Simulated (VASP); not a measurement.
Input of a VASP 6.6.1 run:

The input INCAR:

```
  PREC = Accurate
  ENCUT = 520
  EDIFF = 1E-7
  ISMEAR = 1
  SIGMA = 0.1
  LREAL = F
  LASPH = T
  NELM = 120
  ALGO = Normal
  ISIF = 2
  LWAVE = F
  LCHARG = F
  LDIPOL = T
  IDIPOL = 3
  DIPOL = 0.5 0.5 0.513
  GGA = PS
  IVDW = 13
  IBRION = 2
  NSW = 80
  EDIFFG = -0.02
  GGA_COMPAT = F
  NELMIN = 4
  NELMDL = -8
```

KPOINTS

```
Automatic mesh
0
Gamma
  12 12 1
```

Contents of POSCAR:

```
Mg3WSe2
1.0
    3.2499139867      0.0000000000      0.0000000000
   -1.6249569934      2.8145080726      0.0000000000
    0.0000000000      0.0000000000     25.3967271206
Mg Se W
3 2 1
Selective dynamics
Direct
    0.6666666667      0.3333333333      0.2756260666  F F F
    0.3333333333      0.6666666667      0.3765332714  T T T
    0.6666666667      0.3333333333      0.4751452667  T T T
    0.6666666667      0.3333333333      0.5838312748  T T T
    0.6666666667      0.3333333333      0.7166025058  T T T
    0.3333333333      0.6666666667      0.6504358951  T T T
```

Potentials or basis: VASP PAW PBE potentials, release 64 (Mg, Se, W_sv).

Launch:

```bash
$ cat potpaw_PBE.64/Mg/POTCAR potpaw_PBE.64/Se/POTCAR potpaw_PBE.64/W_sv/POTCAR > POTCAR
$ mpirun -np 1 vasp_std > vasp.out
```

Question: What does it give for the band gap on the k mesh?

Answer: Zero (bands 16 and 17 overlap by 0.11 eV).

Question: Predict the dispersion energy per atom.

Answer: -0.154 eV.

Final structure:
```xyz
6
Lattice="3.2499 0.0000 0.0000 -1.6250 2.8145 0.0000 0.0000 0.0000 25.3967" Properties=species:S:1:pos:R:3 pbc="T T T"
Mg    1.6250    0.9382    7.0000
Mg    0.0000    1.8763    9.5636
Mg    1.6250    0.9382   12.0663
Se    1.6250    0.9382   14.8236
Se    1.6250    0.9382   18.2025
W     0.0000    1.8763   16.5189
```

Caveat: spin-orbit coupling is left out, which moves the levels of the heavy elements.

Time and hardware: the PBEsol+D4 relaxation behind this (6 atoms in its input) took 12 min of wall time on one MPI rank of Intel Xeon 8259CL. The host was shared, so the time is rough.
